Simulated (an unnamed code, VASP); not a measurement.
# One calculation of NaMgBr3, two programs

Contents of POSCAR:

```
NaMgBr3
1.0
    5.3721393143      0.0000000000      0.0000000000
    0.0000000000      5.3721393143      0.0000000000
    0.0000000000      0.0000000000      5.3721393143
Na Mg Br
1 1 3
Direct
    0.0000000000      0.0000000000      0.0000000000
    0.5000000000      0.5000000000      0.5000000000
    0.5000000000      0.5000000000      0.0000000000
    0.5000000000      0.0000000000      0.5000000000
    0.0000000000      0.5000000000      0.5000000000
```

The input INCAR.step1:

```
SYSTEM = NaMgBr3
  ALGO = Normal
  EDIFF = 1E-4
  ENCUT = 520
  GGA = PE
  ISMEAR = 0
  LASPH = .True.
  LCHARG = .False.
  LREAL = .False.
  LWAVE = .True.
  NBANDS = 23
  NELM = 60
  PREC = Accurate
  SIGMA = 0.01
```

File INCAR.step2:

```
SYSTEM = NaMgBr3
  ALGO = Normal
  EDIFF = 1E-6
  ENCUT = 520
  ISIF = 2
  ISMEAR = 0
  ISTART = 1
  LASPH = .True.
  LCHARG = .False.
  LMIXTAU = .True.
  LREAL = .False.
  LWAVE = .False.
  METAGGA = R2SCAN
  NBANDS = 23
  NELM = 60
  PREC = Accurate
  SIGMA = 0.01
```

KPOINTS

```
k-points
0
Gamma
  4 4 4
  0 0 0
```

Input for the unnamed code:

```yaml
crystal:
  lattice:
    - [5.3721393143, 0.0, 0.0]
    - [0.0, 5.3721393143, 0.0]
    - [0.0, 0.0, 5.3721393143]
  atoms:
    - { symbol: Na, position: [0.0, 0.0, 0.0] }
    - { symbol: Mg, position: [0.5, 0.5, 0.5] }
    - { symbol: Br, position: [0.5, 0.5, 0.0] }
    - { symbol: Br, position: [0.5, 0.0, 0.5] }
    - { symbol: Br, position: [0.0, 0.5, 0.5] }
kpoints:
  mp_grid: { grid: [4, 4, 4] }
hamiltonian:
  xc: r2scan
scf:
  occupations: { method: fixed }
  n_extra_bands: 5
output:
  forces: true
  stress: true
  eigenvalues: true
```

Alike in both runs: task single point; functional r2SCAN; k mesh 4 × 4 × 4; no spin polarisation.

```csv
,VASP,unnamed code
version,VASP 6.6.1,unnamed code
potentials or method,"VASP PAW PBE potentials, release 64 (Na_pv, Mg, Br)","plane waves, PAW"
plane-wave cutoff (eV),520,500
occupations,"gaussian, width 0.01 eV",fixed
valence electrons in the cell,30,40
```

|  | VASP | unnamed code | unnamed code less VASP |
| --- | --- | --- | --- |
| gap on the k mesh at the Fermi level (eV) | 3.42 | 3.46 | +0.040 |
| pressure (GPa) | -1.6 | -1.4 | +0.15 |

VASP's potentials were made for PBE, not for r2SCAN. VASP's potentials hold 30 valence electrons a cell and the unnamed code's 40, so a difference there can come from the potentials and not from the codes.

Time and hardware:

- unnamed code: 3.7 s of wall time on 2 threads of an Arm Neoverse V1, started by `dft run input.yaml --threads 2 --pin off --max-ram 3686MiB --backend cpu --events-out ev --progress --plain --runs-dir out`.

Each time is that of a single run on a shared host, so it is rough. A run may also have computed things that aren't shown. The unnamed code was a development build.
